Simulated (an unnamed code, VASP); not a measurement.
## Two plane-wave programs on GaN

POSCAR

```
GaN
1.0
    3.1890000000      0.0000000000      0.0000000000
   -1.5945000000      2.7617550127      0.0000000000
    0.0000000000      0.0000000000      5.1850000000
Ga N
2 2
Direct
    0.3333333333      0.6666666667      0.0000000000
    0.6666666667      0.3333333333      0.5000000000
    0.3333333333      0.6666666667      0.3770000000
    0.6666666667      0.3333333333      0.8770000000
```

The input INCAR.step1:

```
SYSTEM = GaN
ALGO = Normal
EDIFF = 1E-4
ENCUT = 600
GGA = PE
ISMEAR = 0
LASPH = .TRUE.
LCHARG = .FALSE.
LREAL = .FALSE.
LWAVE = .TRUE.
NELM = 60
PREC = Accurate
SIGMA = 0.01
```

The input INCAR.step2:

```
SYSTEM = GaN
ALGO = Normal
EDIFF = 1E-6
EDIFFG = -0.003
ENCUT = 600
IBRION = 2
ISIF = 3
ISMEAR = 0
ISTART = 1
LASPH = .TRUE.
LCHARG = .FALSE.
LMIXTAU = .TRUE.
LREAL = .FALSE.
LWAVE = .FALSE.
METAGGA = R2SCAN
NELM = 60
NSW = 60
PREC = Accurate
SIGMA = 0.01
```

File KPOINTS:

```
k-points
0
G
  8 8 5
  0 0 0
```

Input for the unnamed code:

```yaml
crystal:
  lattice:
    - [3.189, 0.0, 0.0]
    - [-1.5945, 2.7617550127, 0.0]
    - [0.0, 0.0, 5.185]
  atoms:
    - { symbol: Ga, position: [0.3333333333, 0.6666666667, 0.0] }
    - { symbol: Ga, position: [0.6666666667, 0.3333333333, 0.5] }
    - { symbol: "N", position: [0.3333333333, 0.6666666667, 0.377] }
    - { symbol: "N", position: [0.6666666667, 0.3333333333, 0.877] }
scf:
  occupations: { method: fixed }
output:
  forces: true
  stress: true
  eigenvalues: true
hamiltonian:
  xc: r2scan
kpoints:
  mp_grid: { grid: [8, 8, 5] }
relax:
  f_tol: 0.003
  max_steps: 40
  cell: { stress_tol: 0.02 }
```

Alike in both runs: task relaxation of cell and atoms; functional r2SCAN; k mesh 8 × 8 × 5; no spin polarisation.

|  | VASP | unnamed code |
| --- | --- | --- |
| version | VASP 6.6.1 | unnamed code |
| potentials or method | VASP PAW PBE potentials, release 64 (Ga_d, N) | scalar-relativistic, plane waves, PAW |
| plane-wave cutoff (eV) | 600 | 500 |
| occupations | gaussian, width 0.01 eV | fixed |
| valence electrons in the cell | 36 | 36 |

```csv
,VASP,unnamed code,unnamed code less VASP
"gap on the k mesh at the Fermi level, each at its own relaxed structure (eV)",2.31,2.35,+0.046
relaxed volume (Å³/atom),11.43,11.37,-0.064
relaxed length of the cell vector where the two differ most in proportion (Å),5.193,5.183,-0.0102
```

VASP's potentials were made for PBE, not for r2SCAN.

How long it took:

- unnamed code: 4.2 s of wall time on 8 threads of an Intel Xeon Platinum 8488C (Sapphire Rapids), started by `dft run input.yaml --threads 8 --pin off --max-ram 24576MiB --backend cpu --events-out ev --progress --plain --runs-dir out`.

Each run was timed once on a shared host, so it is rough. The unnamed code's time covers its whole relaxation, of 5 steps. The unnamed code was a development build.
